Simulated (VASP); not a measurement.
# GaN (F-43m) in VASP: a series of runs

GaN is run at these levels: r2SCAN+rVV10, r2SCAN; tasks: single point, relaxation of cell and atoms.

All numbers are computed with VASP 6.6.1; they aren't measurements. Logs are shortened: lines on timing, memory, paths and dates and some standing lists are left out, and cuts for length are marked.

## (1) The cell of the first run

Symmetry: F-43m, No. 216, cubic system. Conventional cell: a = 4.507 Å, b = 4.507 Å, c = 4.507 Å, α = 90.00°, β = 90.00°, γ = 90.00°. Ga (site symmetry -43m) has 4 N at 1.95 Å within 2.6 Å. N (site symmetry -43m) has 4 Ga at 1.95 Å within 2.6 Å.

## (2) Single point, r2SCAN+rVV10

File POSCAR:

```
GaN
1.0
    0.0000000000      2.2535006075      2.2535006075
    2.2535006075      0.0000000000      2.2535006075
    2.2535006075      2.2535006075      0.0000000000
Ga N
1 1
Direct
    0.0000000000      0.0000000000      0.0000000000
    0.2500000000      0.2500000000      0.2500000000
```

File INCAR.step1:

```
SYSTEM = GaN
ALGO     = Normal         ! electronic algorithm
EDIFF    = 1E-5           ! SCF threshold, eV
ENCUT    = 1460           ! plane-wave cutoff, eV
GGA      = PE             ! functional
GGA_COMPAT= .False.      
ISMEAR   = -1             ! smearing method
LASPH    = .True.         ! aspherical terms in the spheres
LCHARG   = .False.        ! write CHGCAR
LREAL    = .False.        ! projectors in reciprocal space
LWAVE    = .True.         ! write WAVECAR
NBANDS   = 16             ! bands
NELM     = 120            ! most SCF steps
PREC     = Accurate       ! precision mode
SIGMA    = 0.05           ! smearing width, eV
```

File INCAR.step2:

```
SYSTEM = GaN
ALGO     = Normal         ! electronic algorithm
BPARAM   = 11.95        
CPARAM   = 0.0093       
EDIFF    = 1E-6           ! SCF threshold, eV
ENCUT    = 1460           ! plane-wave cutoff, eV
GGA_COMPAT= .False.      
ISIF     = 2              ! what is computed and relaxed
ISMEAR   = -1             ! smearing method
ISTART   = 1            
IVDW_NL  = 2            
LASPH    = .True.         ! aspherical terms in the spheres
LCHARG   = .False.        ! write CHGCAR
LMIXTAU  = .True.       
LREAL    = .False.        ! projectors in reciprocal space
LUSE_VDW = .True.       
LWAVE    = .False.        ! write WAVECAR
METAGGA  = R2SCAN         ! meta-GGA
NBANDS   = 16             ! bands
NELM     = 120            ! most SCF steps
PREC     = Accurate       ! precision mode
SIGMA    = 0.05           ! smearing width, eV
```

File KPOINTS:

```
k-points
0
Gamma
  10 10 10
  0 0 0
```

Potentials or basis: VASP PAW PBE potentials, release 64 (Ga_d, N_h).

Command:

```bash
$ cat potpaw_PBE.64/Ga_d/POTCAR potpaw_PBE.64/N_h/POTCAR > POTCAR
$ cp INCAR.step1 INCAR
$ mpirun -np 1 vasp_std > vasp.out
$ cp INCAR.step2 INCAR
$ mpirun -np 1 vasp_std > vasp.out
```

OUTCAR:

```text
SYSTEM = GaN
   BPARAM = 11.95
   EDIFF = 1E-6
   ENCUT = 1460
   ISIF = 2
   ISMEAR = -1
   ISTART = 1
   IVDW_NL = 2
   LASPH = .True.
   LREAL = .False.
   METAGGA = R2SCAN
   NELM = 120
   PREC = Accurate

 ion  position               nearest neighbor table
   1  0.000  0.000  0.000-   2 1.95   2 1.95   2 1.95   2 1.95
   2  0.250  0.250  0.250-   1 1.95   1 1.95   1 1.95   1 1.95

  LATTYP: Found a face centered cubic cell.
 ALAT       =     4.5070012150

  Lattice vectors:

 A1 = (   0.0000000000,   2.2535006075,   2.2535006075)
 A2 = (   2.2535006075,   0.0000000000,   2.2535006075)
 A3 = (   2.2535006075,   2.2535006075,   0.0000000000)

Analysis of symmetry for initial positions (statically):
=====================================================================
 Subroutine PRICEL returns:
 Original cell was already a primitive cell.

 Routine SETGRP: Setting up the symmetry group for a
 face centered cubic supercell.

 Subroutine GETGRP returns: Found 24 space group operations
 (whereof 24 operations were pure point group operations)
 out of a pool of 48 trial point group operations.

The static configuration has the point symmetry T_d .

Analysis of symmetry for dynamics (positions and initial velocities):
=====================================================================
 Subroutine PRICEL returns:
 Original cell was already a primitive cell.

 Routine SETGRP: Setting up the symmetry group for a
 face centered cubic supercell.

 Subroutine GETGRP returns: Found 24 space group operations
 (whereof 24 operations were pure point group operations)
 out of a pool of 48 trial point group operations.

The dynamic configuration has the point symmetry T_d .

 Subroutine INISYM returns: Found 24 space group operations
 (whereof 24 operations are pure point group operations),
 and found     1 'primitive' translations

----------------------------------------------------------------------------------------

                                     Primitive cell

  volume of cell :      22.8877

  direct lattice vectors                    reciprocal lattice vectors
     0.000000000  2.253500607  2.253500607    -0.221877020  0.221877020  0.221877020
     2.253500607  0.000000000  2.253500607     0.221877020 -0.221877020  0.221877020
     2.253500607  2.253500607  0.000000000     0.221877020  0.221877020 -0.221877020

  length of vectors
     3.186931122  3.186931122  3.186931122     0.384302272  0.384302272  0.384302272

[... 79 lines left out ...]
   NELM   =    120;   NELMIN=  2; NELMDL=  0     # of ELM steps
   EDIFF  = 0.1E-05   stopping-criterion for ELM
   LREAL  =      F    real-space projection
   EDIFFG = 0.1E-04   stopping-criterion for IOM
   NSW    =      0    number of steps for IOM
   IBRION =     -1    ionic relax: 0-MD 1-quasi-New 2-CG
   NFREE  =      0    steps in history (QN), initial steepest desc. (CG)
   ISIF   =      2    stress and relaxation
   ISYM   =      2    0-nonsym 1-usesym 2-fastsym
   POTIM  = 0.5000    time-step for ionic-motion
   TEBEG  =    0.0;   TEEND  =   0.0 temperature during run
   PSTRESS=    0.0 pullay stress
   NELECT =      18.0000    total number of electrons
   NUPDOWN=      -1.0000    fix difference up-down
   EMIN   =  10.00;   EMAX   =-10.00  energy-range for DOS
   EFERMI =   0.00;   METHOD = LEGACY
   ISMEAR =    -1;   SIGMA  =   0.05  broadening in eV -4-tet -1-fermi 0-gaus
   EFERMI_NEDOS =   21; number of points for ismear=-14 and -15
   IALGO  =     38    algorithm
   IMIX   =      4    mixing-type and parameters
     AMIX     =   0.40;   BMIX     =  1.00
     AMIX_MAG =   1.60;   BMIX_MAG =  1.00
  volume/ion in A,a.u.               =      11.44        77.23
  Fermi-wavevector in a.u.,A,eV,Ry     =   1.511117  2.855596 31.068543  2.283473
  Thomas-Fermi vector in A             =   2.621216
   LORBIT       =      0    0 simple, 1 ext, 2 COOP (PROOUT), +10 PAW based schemes
   METAGGA = R2SCAN    functional components
   LHFCALC =     F    Hartree Fock is set to
   AEXX    =    0.0000 exact exchange contribution
   IVDW_NL    =     2    kernel type
   BPARAM     =11.9500
   IVDW    =     0    specifies the selected vdW correction
   LEPSILON=     F    determine dielectric tensor
   LRPA    =     F    only Hartree local field effects (RPA)
 non-spin polarized calculation
  energy-cutoff  :     1460.00
  volume of cell :       22.89
 maximum number of plane-waves:      2914
   NGX = 19   NGY = 19   NGZ = 19

 number of electron      17.9999999 magnetization

 Free energy of the ion-electron system (eV)
  ---------------------------------------------------
  ext. energy  EPLUGINS =         0.00000000
  ---------------------------------------------------
  free energy    TOTEN  =       -21.39871067 eV

  energy without entropy =      -21.39871067  energy(sigma->0) =      -21.39871067

 E-fermi :   6.3677     XC(G=0): -12.6790

 val. band max:        5.2977238068   @ k =   0.0000   0.0000   0.0000
 cond. band min:       7.3810876988   @ k =   0.0000   0.0000   0.0000
 fundamental gap:      2.0833638920
 Fermi energy:         6.3677274404

 k-point     1 :       0.0000    0.0000    0.0000
  band No.  band energies     occupation
      1     -11.4429      2.00000
      2      -8.5120      2.00000
      3      -8.5120      2.00000
      4      -8.5120      2.00000
      5      -8.1600      2.00000
      6      -8.1600      2.00000
[... 433 lines left out ...]
      3      -8.2761      2.00000
      4      -8.2731      2.00000
      5      -8.0981      2.00000
      6      -7.3476      2.00000
[... 8 lines left out ...]
     15      28.5800      0.00000
     16      28.6166      0.00000

 [... further k-points ...]

------------------------ aborting loop because EDIFF is reached ----------------------------------------

  FORCE on cell =-STRESS in cart. coord.  units (eV):
  Direction    XX          YY          ZZ          XY          YZ          ZX
  --------------------------------------------------------------------------------------
  -------------------------------------------------------------------------------------
  Total       -0.2110862     -0.2110862     -0.2110862      0.0000000      0.0000000     -0.0000000
  in kB      -14.7763568    -14.7763568    -14.7763568      0.0000000      0.0000000     -0.0000000
  external PRESSURE =     -14.7763568 kB  Pullay stress =       0.0000000 kB

 VOLUME and BASIS-vectors are now :
 -----------------------------------------------------------------------------
  energy-cutoff  :     1460.00
  volume of cell :       22.89
      direct lattice vectors                 reciprocal lattice vectors
     0.000000000  2.253500607  2.253500607    -0.221877020  0.221877020  0.221877020
     2.253500607  0.000000000  2.253500607     0.221877020 -0.221877020  0.221877020
     2.253500607  2.253500607  0.000000000     0.221877020  0.221877020 -0.221877020

 POSITION                                       TOTAL-FORCE (eV/Angst)
 -----------------------------------------------------------------------------------
      0.00000      0.00000      0.00000         0.000000      0.000000      0.000000
      1.12675      1.12675      1.12675        -0.000000     -0.000000     -0.000000
 -----------------------------------------------------------------------------------
    total drift:                               -0.000000     -0.000000     -0.000000

  FREE ENERGIE OF THE ION-ELECTRON SYSTEM (eV)
  ---------------------------------------------------
  free  energy   TOTEN  =       -21.3987106675 eV

  energy  without entropy=      -21.3987106674  energy(sigma->0) =      -21.39871067
```

OUTCAR.step1:

```text
SYSTEM = GaN
   EDIFF = 1E-5
   ENCUT = 1460
   GGA = PE
   ISMEAR = -1
   LASPH = .True.
   LREAL = .False.
[... 675 lines left out ...]
      0.00000      0.00000      0.00000         0.000000      0.000000      0.000000
      1.12675      1.12675      1.12675        -0.000000     -0.000000     -0.000000
 -----------------------------------------------------------------------------------
    total drift:                               -0.000000     -0.000000     -0.000000

  FREE ENERGIE OF THE ION-ELECTRON SYSTEM (eV)
  ---------------------------------------------------
  free  energy   TOTEN  =       -12.1526110967 eV

  energy  without entropy=      -12.1526110964  energy(sigma->0) =      -12.15261110
```

It took 7.6 min on 1 thread of Intel Xeon Platinum 8375C at 2.90GHz (Ice Lake), shared host; peak memory 0.53 GiB.

Results:

```
Free energy            : -21.3987 eV
Pressure               : -1.5 GPa
Band gap on the k mesh : 2.08 eV
```

Caveat: the PAW data sets were made with another functional, which shifts forces and pressure a little.

## (3) Relaxation of cell and atoms, r2SCAN (11.67 Å³/atom)

This run uses another cell than the first one, of 11.67 Å³/atom.

File POSCAR:

```
GaN
1.0
    0.0000000000      2.2684248875      2.2684248875
    2.2684248875      0.0000000000      2.2684248875
    2.2684248875      2.2684248875      0.0000000000
Ga N
1 1
Direct
    0.0000000000      0.0000000000      0.0000000000
    0.2500000000      0.2500000000      0.2500000000
```

File INCAR.step1:

```
ALGO = Normal ; EDIFF = 1E-6
EDIFFG = -0.005 ; EFERMI = MIDGAP
ENCUT = 600 ; GGA_COMPAT = False
IBRION = 2 ; ISIF = 3
ISMEAR = 0 ; LASPH = True
LCHARG = False ; LMIXTAU = True
LREAL = False ; LWAVE = False
METAGGA = R2SCAN ; NELM = 120
NELMIN = 4 ; NSW = 80
POTIM = 0.5 ; PREC = Accurate
SIGMA = 0.03
```

File INCAR.step3:

```
ALGO = Normal ; EDIFF = 1E-6
EFERMI = MIDGAP ; ENCUT = 600
GGA_COMPAT = False ; ISIF = 2
ISMEAR = 0 ; LASPH = True
LCHARG = False ; LMIXTAU = True
LREAL = False ; LWAVE = False
METAGGA = R2SCAN ; NELM = 120
PREC = Accurate ; SIGMA = 0.03
```

File KPOINTS:

```
Automatic mesh
0
Gamma
  7 7 7
  0 0 0
```

Potentials or basis: VASP PAW PBE potentials, release 64 (Ga_d, N).

Command:

```bash
$ cat potpaw_PBE.64/Ga_d/POTCAR potpaw_PBE.64/N/POTCAR > POTCAR
$ cp INCAR.step1 INCAR
$ cp POSCAR.step1 POSCAR
$ mpirun -np 1 vasp_std > vasp.out
$ cp CONTCAR POSCAR
$ mpirun -np 1 vasp_std > vasp.out
$ cp CONTCAR POSCAR
$ cp INCAR.step3 INCAR
$ mpirun -np 1 vasp_std > vasp.out
```

Run time: 2.3 min. Hardware: 1 thread of Intel Xeon 6975P-C (Granite Rapids), shared host; peak memory 0.17 GiB.

The run converged. Its results:

```yaml
Free_energy: -21.8969 eV
Relaxed_volume: 11.44 Å³/atom
Relaxed_cell: a = 3.187 Å, b = 3.187 Å, c = 3.187 Å, α = 60.00°, β = 60.00°, γ = 60.00°
Space_group_after_relaxing_to_0.1_Å: F-43m (No. 216)
Energy_gained_by_relaxing: 2.6 meV/atom
Ionic_steps: 5
Pressure_after_relaxing: 0.0 GPa
Band_gap_on_the_k_mesh: 2.12 eV
```

The path:
```
step  energy change (eV)  largest force (eV/Å)  pressure (GPa)  volume (Å³)
   1              0.0000                0.0000           -3.78        23.35
   2             -0.0001                0.0000            4.68        22.43
   3             -0.0057                0.0000            0.18        22.86
   4             -0.0057                0.0000           -0.05        22.88
   5             -0.0052                0.0000           -0.02        22.88
```

Final structure:
```
Ga N
1.0
     0.00000    2.25333    2.25333
     2.25333    0.00000    2.25333
     2.25333    2.25333    0.00000
Ga N
1 1
Direct
  0.00000 0.00000 0.00000
  0.25000 0.25000 0.25000
```

Levels at points of the mesh, in eV from the valence-band top:
| k point | band 6 | band 7 | band 8 | band 9 | band 10 | band 11 | band 12 | band 13 |
| --- | --- | --- | --- | --- | --- | --- | --- | --- |
| (0.00, 0.00, 0.00) | -13.48 | 0.00 | 0.00 | 0.00 | 2.12 | 11.00 | 11.00 | 11.00 |

Caveat: the PAW data sets were made with another functional, which shifts forces and pressure a little.

(Part 1 of 2 ends here.)
